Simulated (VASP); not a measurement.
# Al19Ag in VASP: single point with PBE

Aim: the single point of Al19Ag with PBE.

Program: VASP 6.6.1. These are calculated values, not measurements. Logs are shortened: lines on timing, memory, paths and dates and some standing lists are left out, and cuts for length are marked.

**1. The cell of the first run**

The cell holds a slab with vacuum, 20 atoms: a = 5.715 Å, b = 5.715 Å, c = 21.332 Å, α = 90.00°, β = 90.00°, γ = 120.00°.

**2. Single point, PBE**

INCAR reads:

```
PREC = Accurate
ENCUT = 400
EDIFF = 1E-6
ISMEAR = 1
SIGMA = 0.1
LREAL = F
LASPH = T
NELM = 120
ALGO = Normal
ISIF = 2
LWAVE = F
LCHARG = F
LDIPOL = T
IDIPOL = 3
DIPOL = 0.5 0.5 0.500
GGA = PE
NBANDS = 50
GGA_COMPAT = F
NELMDL = -8
```

KPOINTS reads:

```
Automatic mesh
0
Gamma
  9 9 1
```

POSCAR reads:

```
Al19Ag
1.0
    5.7145624252      0.0000000000      0.0000000000
   -2.8572812629      4.9489562669      0.0000000000
    0.0000000000      0.0000000000     21.3318491085
Al Ag
19 1
Direct
    0.0000000000      0.0000000000      0.2812695688
    0.0000000000      0.5000000000      0.2812695688
    0.5000000000      1.0000000000      0.2812695688
    0.5000000000      0.5000000000      0.2812695688
    0.3333330000      0.1666670000      0.3906324283
    0.3333330000      0.6666670000      0.3906324283
    0.8333330000      0.1666670000      0.3906324283
    0.8333330000      0.6666670000      0.3906324283
    0.6666670000      0.3333330000      0.5000000000
    0.6666670000      0.8333330000      0.5000000000
    0.1666670000      0.3333330000      0.5000000000
    0.1666670000      0.8333330000      0.5000000000
    0.0000000000      0.5000000000      0.6093628596
    0.0000000000      0.0000000000      0.6093628596
    0.5000000000      0.5000000000      0.6093628596
    0.5000000000      0.0000000000      0.6093628596
    0.3333330000      0.1666670000      0.7187304312
    0.8333330000      0.6666670000      0.7187304312
    0.8333330000      0.1666670000      0.7187304312
    0.3333330000      0.6666670000      0.7187304312
```

Potentials or basis: VASP PAW PBE potentials, release 64 (Al, Ag).

Run with:

```bash
> cat potpaw_PBE.64/Al/POTCAR potpaw_PBE.64/Ag/POTCAR > POTCAR
> mpirun -np 1 vasp_std > vasp.out
```

OUTCAR:

```text
PREC = Accurate
   ENCUT = 400
   EDIFF = 1E-6
   ISMEAR = 1
   LREAL = F
   LASPH = T
   NELM = 120
   ISIF = 2
   GGA = PE
   NELMDL = -8

 ion  position               nearest neighbor table
   1  0.000  0.000  0.281-   5 2.86   8 2.86   7 2.86   3 2.86   3 2.86   4 2.86   4 2.86   2 2.86
                             2 2.86
   2  0.000  0.500  0.281-   6 2.86   7 2.86   8 2.86   4 2.86   4 2.86   3 2.86   3 2.86   1 2.86
                             1 2.86
   3  0.500  0.000  0.281-   7 2.86   6 2.86   5 2.86   1 2.86   1 2.86   2 2.86   2 2.86   4 2.86
                             4 2.86
   4  0.500  0.500  0.281-   8 2.86   5 2.86   6 2.86   2 2.86   2 2.86   1 2.86   1 2.86   3 2.86
                             3 2.86
   5  0.333  0.167  0.391-   1 2.86   4 2.86   3 2.86   7 2.86   7 2.86   8 2.86   8 2.86   6 2.86
                             6 2.86  11 2.86   9 2.86  12 2.86
   6  0.333  0.667  0.391-   2 2.86   3 2.86   4 2.86   8 2.86   8 2.86   7 2.86   7 2.86   5 2.86
                             5 2.86  12 2.86  10 2.86  11 2.86
   7  0.833  0.167  0.391-   3 2.86   2 2.86   1 2.86   5 2.86   5 2.86   6 2.86   6 2.86   8 2.86
                             8 2.86   9 2.86  11 2.86  10 2.86
   8  0.833  0.667  0.391-   4 2.86   1 2.86   2 2.86   6 2.86   6 2.86   5 2.86   5 2.86   7 2.86
                             7 2.86  10 2.86  12 2.86   9 2.86
   9  0.667  0.333  0.500-  13 2.86  16 2.86  15 2.86  11 2.86  11 2.86  12 2.86  12 2.86  10 2.86
[... 9 lines left out ...]
  14  0.000  0.000  0.609-  10 2.86  11 2.86  12 2.86  16 2.86  16 2.86  15 2.86  15 2.86  13 2.86
                            13 2.86  17 2.86  18 2.86  19 2.86
  15  0.500  0.500  0.609-  11 2.86  10 2.86   9 2.86  13 2.86  13 2.86  14 2.86  14 2.86  16 2.86
                            16 2.86  18 2.86  17 2.86  20 2.86
  16  0.500  0.000  0.609-  12 2.86   9 2.86  10 2.86  14 2.86  14 2.86  13 2.86  13 2.86  15 2.86
                            15 2.86  19 2.86  20 2.86  17 2.86
  17  0.333  0.167  0.719-  19 2.86  19 2.86  18 2.86  18 2.86  20 2.86  20 2.86  14 2.86  15 2.86
                            16 2.86
  18  0.833  0.667  0.719-  20 2.86  20 2.86  17 2.86  17 2.86  19 2.86  19 2.86  15 2.86  14 2.86
                            13 2.86
  19  0.833  0.167  0.719-  17 2.86  17 2.86  20 2.86  20 2.86  18 2.86  18 2.86  16 2.86  13 2.86
                            14 2.86
  20  0.333  0.667  0.719-  18 2.86  18 2.86  19 2.86  19 2.86  17 2.86  17 2.86  13 2.86  16 2.86
                            15 2.86

  LATTYP: Found a hexagonal cell.
 ALAT       =     5.7145624252
 C/A-ratio  =     3.7328928309

  Lattice vectors:

 A1 = (   5.7145624252,   0.0000000000,   0.0000000000)
 A2 = (  -2.8572812629,   4.9489562669,   0.0000000000)
 A3 = (   0.0000000000,   0.0000000000,  21.3318491085)

Analysis of symmetry for initial positions (statically):
=====================================================================
 Subroutine PRICEL returns:
 Original cell was already a primitive cell.

 Routine SETGRP: Setting up the symmetry group for a
 hexagonal supercell.

 Subroutine GETGRP returns: Found  6 space group operations
 (whereof  6 operations were pure point group operations)
 out of a pool of 24 trial point group operations.

The static configuration has the point symmetry C_3v.

Analysis of symmetry for dynamics (positions and initial velocities):
=====================================================================
 Subroutine PRICEL returns:
 Original cell was already a primitive cell.

 Routine SETGRP: Setting up the symmetry group for a
 hexagonal supercell.

 Subroutine GETGRP returns: Found  6 space group operations
 (whereof  6 operations were pure point group operations)
 out of a pool of 24 trial point group operations.

The dynamic configuration has the point symmetry C_3v.

 Subroutine INISYM returns: Found  6 space group operations
 (whereof  6 operations are pure point group operations),
 and found     1 'primitive' translations

----------------------------------------------------------------------------------------

                                     Primitive cell

  volume of cell :     603.2886

  direct lattice vectors                    reciprocal lattice vectors
     5.714562425  0.000000000  0.000000000     0.174991526  0.101031406  0.000000000
    -2.857281263  4.948956267  0.000000000     0.000000000  0.202062808  0.000000000
     0.000000000  0.000000000 21.331849108     0.000000000  0.000000000  0.046878261

  length of vectors
[... 65 lines left out ...]
  Shift w.r.t. Gamma in fractional coordinates (k-lattice)
     0.000000000  0.000000000  0.000000000

 Subroutine IBZKPT returns following result:
 ===========================================

 Found     12 irreducible k-points:

 Following reciprocal coordinates:
            Coordinates               Weight
  0.000000  0.000000  0.000000      1.000000
  0.111111  0.000000  0.000000      6.000000
  0.222222  0.000000  0.000000      6.000000
  0.333333  0.000000  0.000000      6.000000
  0.444444  0.000000  0.000000      6.000000
  0.111111  0.111111  0.000000      6.000000
  0.222222  0.111111  0.000000     12.000000
  0.333333  0.111111  0.000000     12.000000
  0.444444  0.111111  0.000000      6.000000
  0.222222  0.222222  0.000000      6.000000
  0.333333  0.222222  0.000000     12.000000
  0.333333  0.333333  0.000000      2.000000
   k-points           NKPTS =     12   k-points in BZ     NKDIM =     12   number of bands    NBANDS=     50
   number of dos      NEDOS =    301   number of ions     NIONS =     20
   total plane-waves  NPLWV = 224000
   dimension x,y,z NGX =    40 NGY =   40 NGZ =  140
   dimension x,y,z NGXF=    80 NGYF=   80 NGZF=  280
   ions per type =              19   1
   NGX,Y,Z   is equivalent  to a cutoff of  11.64, 11.64, 10.91 a.u.
   NGXF,Y,Z  is equivalent  to a cutoff of  23.27, 23.27, 21.82 a.u.
 SYSTEM =  unknown system
   PREC   = accura    normal or accurate (medium, high low for compatibility)
   ISTART =      0    job   : 0-new  1-cont  2-samecut
   ICHARG =      2    charge: 1-file 2-atom 10-const
   ISPIN  =      1    spin polarized calculation?
   LNONCOLLINEAR =      F non collinear calculations
   LSORBIT =      F    spin-orbit coupling
   LASPH  =      T    aspherical Exc in radial PAW
   ENCUT  =  400.0 eV  29.40 Ry    5.42 a.u.   9.32  9.32 34.79*2*pi/ulx,y,z
   NELM   =    120;   NELMIN=  2; NELMDL= -8     # of ELM steps
   EDIFF  = 0.1E-05   stopping-criterion for ELM
   LREAL  =      F    real-space projection
   EDIFFG = 0.1E-04   stopping-criterion for IOM
   NSW    =      0    number of steps for IOM
   IBRION =     -1    ionic relax: 0-MD 1-quasi-New 2-CG
   NFREE  =      0    steps in history (QN), initial steepest desc. (CG)
   ISIF   =      2    stress and relaxation
   ISYM   =      2    0-nonsym 1-usesym 2-fastsym
   POTIM  = 0.5000    time-step for ionic-motion
   TEBEG  =    0.0;   TEEND  =   0.0 temperature during run
   PSTRESS=    0.0 pullay stress
   NELECT =      68.0000    total number of electrons
   NUPDOWN=      -1.0000    fix difference up-down
   EMIN   =  10.00;   EMAX   =-10.00  energy-range for DOS
   EFERMI =   0.00;   METHOD = LEGACY
   ISMEAR =     1;   SIGMA  =   0.10  broadening in eV -4-tet -1-fermi 0-gaus
   EFERMI_NEDOS =   21; number of points for ismear=-14 and -15
   IALGO  =     38    algorithm
   IMIX   =      4    mixing-type and parameters
     AMIX     =   0.40;   BMIX     =  1.00
     AMIX_MAG =   1.60;   BMIX_MAG =  1.00
  volume/ion in A,a.u.               =      30.16       203.56
  Fermi-wavevector in a.u.,A,eV,Ry     =   0.790805  1.494405  8.508711  0.625373
  Thomas-Fermi vector in A             =   1.896220
   LORBIT       =      0    0 simple, 1 ext, 2 COOP (PROOUT), +10 PAW based schemes
   GGA     = PE    functional components
   LHFCALC =     F    Hartree Fock is set to
   AEXX    =    0.0000 exact exchange contribution
   IVDW    =     0    specifies the selected vdW correction
   LEPSILON=     F    determine dielectric tensor
   LRPA    =     F    only Hartree local field effects (RPA)
 non-spin polarized calculation
 Methfessel and Paxton  Order N= 1 SIGMA  =   0.10
  energy-cutoff  :      400.00
  volume of cell :      603.29
 maximum number of plane-waves:     11025
 NGX is ok and might be reduce to    40

 dipolmoment           0.000000      0.000000     -0.003563 electrons x Angstroem

 number of electron      67.9999997 magnetization

 dipolmoment           0.000000      0.000000      0.002612 electrons x Angstroem

 Free energy of the ion-electron system (eV)
  ---------------------------------------------------
  ext. energy  EPLUGINS =         0.00000000
  ---------------------------------------------------
  free energy    TOTEN  =       -71.12749858 eV

  energy without entropy =      -71.12777287  energy(sigma->0) =      -71.12759001

 E-fermi :   2.6033     XC(G=0):  -6.4954

 val. band max:        2.5510789670   @ k =   0.1111   0.0000   0.0000
 cond. band min:       2.6076304136   @ k =   0.1111   0.0000   0.0000
 fundamental gap:      0.0565514466
 Fermi energy:         2.6033319795

 k-point     1 :       0.0000    0.0000    0.0000
  band No.  band energies     occupation
      1      -8.2596      2.00000
      2      -7.5249      2.00000
      3      -6.3750      2.00000
      4      -4.9204      2.00000
      5      -3.3075      2.00000
      6      -3.3075      2.00000
[... 577 lines left out ...]
     45       5.3592      0.00000
     46       5.4039      0.00000
 [bands above 46 left out]

------------------------ aborting loop because EDIFF is reached ----------------------------------------

 vacuum level on the upper side and lower side of the slab       (xc-potential included)        -0.325        -0.335

  FORCE on cell =-STRESS in cart. coord.  units (eV):
  Direction    XX          YY          ZZ          XY          YZ          ZX
  --------------------------------------------------------------------------------------
  -------------------------------------------------------------------------------------
  Total       -5.5176743     -5.5176744      1.8605805      0.0000001     -0.0000000     -0.0000000
  in kB      -14.6535060    -14.6535062      4.9412173      0.0000001     -0.0000000     -0.0000000
  external PRESSURE =      -8.1219316 kB  Pullay stress =       0.0000000 kB

 VOLUME and BASIS-vectors are now :
 -----------------------------------------------------------------------------
  energy-cutoff  :      400.00
  volume of cell :      603.29
      direct lattice vectors                 reciprocal lattice vectors
     5.714562425  0.000000000  0.000000000     0.174991526  0.101031406  0.000000000
    -2.857281263  4.948956267  0.000000000     0.000000000  0.202062808  0.000000000
     0.000000000  0.000000000 21.331849108     0.000000000  0.000000000  0.046878261

 POSITION                                       TOTAL-FORCE (eV/Angst)
 -----------------------------------------------------------------------------------
      0.00000      0.00000      6.00000         0.000000      0.000000     -0.095660
     -1.42864      2.47448      6.00000         0.058396      0.033715     -0.083319
      2.85728      0.00000      6.00000         0.000000     -0.067430     -0.083319
      1.42864      2.47448      6.00000        -0.058396      0.033715     -0.083319
      1.42864      0.82483      8.33291        -0.011875     -0.006856      0.096859
     -0.00000      3.29931      8.33291         0.000000      0.000000      0.045397
[... 12 lines left out ...]
      4.28592      0.82483     15.33185         0.054466     -0.031446      0.095308
     -0.00000      3.29931     15.33185         0.000000      0.000000      0.187832
 -----------------------------------------------------------------------------------
    total drift:                                0.000780     -0.000450      0.000104

  FREE ENERGIE OF THE ION-ELECTRON SYSTEM (eV)
  ---------------------------------------------------
  free  energy   TOTEN  =       -71.1274985825 eV

  energy  without entropy=      -71.1277728742  energy(sigma->0) =      -71.12759001

 vacuum level on the upper side and lower side of the slab         6.430         6.408
```

Wall time 7.2 min (1 thread of Oxide Virtual Turin-like, shared host); peak memory 0.54 GiB.

Results:

* Free energy: -71.1275 eV
* Largest force: 0.188 eV/Å
* Band gap on the k mesh: zero (bands 34 and 35 overlap by 1.75 eV)

Forces in eV/Å, atoms in the order of the input:
```
Al   0.000  0.000 -0.096
Al   0.058  0.034 -0.083
Al   0.000 -0.067 -0.083
Al  -0.058  0.034 -0.083
Al  -0.012 -0.007  0.097
Al   0.000  0.000  0.045
Al   0.012 -0.007  0.097
Al   0.000  0.014  0.097
Al   0.000  0.000  0.008
Al  -0.012 -0.007 -0.005
Al   0.000  0.014 -0.005
Al   0.012 -0.007 -0.005
Al  -0.091 -0.052 -0.108
Al   0.000  0.000 -0.134
Al   0.091 -0.052 -0.108
Al   0.000  0.105 -0.108
Al  -0.054 -0.031  0.095
Al   0.000  0.063  0.095
Al   0.054 -0.031  0.095
Ag   0.000  0.000  0.188
```

Levels at points of the mesh, in eV from the Fermi level:
```csv
k point,band 31,band 32,band 33,band 34,band 35,band 36,band 37,band 38,band 39,band 40
"(0.00, 0.00, 0.00)",-1.57,-1.57,-1.09,-1.09,-1.05,-0.75,0.25,0.42,0.42,0.55
```

The gap in the log of VASP goes by the Fermi energy; the results here count the filled bands.